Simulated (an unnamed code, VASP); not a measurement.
Ga3O: VASP beside the unnamed code

```
Ga O
1.0
     4.01801    0.00000    0.00000
     0.00000    4.01801    0.00000
     0.00000    0.00000    4.01801
Ga O
3 1
Direct
  0.00000 0.50000 0.50000
  0.50000 0.00000 0.50000
  0.50000 0.50000 0.00000
  0.00000 0.00000 0.00000
```

Alike in both runs: functional PBE; k mesh 4 × 4 × 4; occupations gaussian, width 0.1 eV; no spin polarisation.

The unnamed code relaxed the structure, and its values are those at the end. VASP's run is a single point on that final structure, the one shown.

|  | VASP | unnamed code |
| --- | --- | --- |
| version | VASP 6.6.1 | unnamed code |
| potentials or method | VASP PAW PBE potentials, release 64 (Ga_d, O) | scalar-relativistic, plane waves, PAW |
| plane-wave cutoff (eV) | 520 | 420 |
| valence electrons in the cell | 45 | 45 |

```csv
,VASP,unnamed code,unnamed code less VASP
gap on the k mesh at the Fermi level (eV),none,none,-
pressure (GPa),0.4,0.4,-0.07
```

A gap of «none» marks a metal or a gap that the smearing closes. With one functional, cell and mesh, what is left measures potentials, basis and numerics.

The k mesh is coarse, so the values compare programs but aren't converged.

How long it took:

|  | VASP | unnamed code |
| --- | --- | --- |
| wall time | not given | 4.9 s |
| run on | 1 core | 1 thread |
| processor | Intel Xeon 8259CL | Arm Neoverse V1 |
| launch command | `mpirun -np 1 vasp_std > vasp.out` | `dft run input.yaml --threads 1 --pin off --max-ram 2560MiB --backend cpu --events-out ev --progress --plain --runs-dir out` |

Each run was timed once on a host shared with other jobs, which can slow it. The unnamed code's time covers its whole relaxation, of 3 steps. The unnamed code was a development build. These times show the scale of the cost.
